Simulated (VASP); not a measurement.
## MgSe: single point with r2SCAN

The system is MgSe.

```xyz
2
Lattice="0.0000 2.9735 2.9735 2.9735 0.0000 2.9735 2.9735 2.9735 0.0000" Properties=species:S:1:pos:R:3 pbc="T T T"
Mg    0.0000    0.0000    0.0000
Se    1.4868    1.4868    1.4868
```

```json
{"Program": "VASP 6.6.1", "Task": "single point", "Functional": "r2SCAN", "Potentials or basis": "VASP PAW PBE potentials, release 64 (Mg, Se)", "Cutoff": "660 eV", "k mesh": "4 × 4 × 4", "Occupations": "gaussian, width 0.01 eV", "Spin": "no spin polarisation", "Dipole correction": "no", "Further INCAR settings": "ALGO = Normal; EDIFF = 1e-06; NBANDS = 11"}
```

| Property | Result |
| --- | --- |
| Pressure | -0.1 GPa |
| Band gap on the k mesh | 3.31 eV |

Levels at points of the mesh, in eV from the valence-band top:
```tsv
k point	band 1	band 2	band 3	band 4	band 5	band 6	band 7	band 8	band 9
(0.00, 0.00, 0.00)	-12.00	0.00	0.00	0.00	3.31	7.76	7.76	7.76	10.93
(0.50, 0.00, 0.00)	-11.42	-3.21	-0.37	-0.37	4.90	7.51	7.51	8.79	12.48
(0.50, 0.50, 0.00)	-11.23	-2.93	-1.12	-1.12	3.88	5.50	11.64	12.21	12.21
```

It took 21 s on 1 thread of Intel(R) Xeon(R) 6975P-C (Granite Rapids), on a shared host, peak memory 0.21 GiB.

Caveat: the k points lie up to 0.46 Å⁻¹ apart; the PAW data sets were made with another functional, which shifts forces and pressure a little.
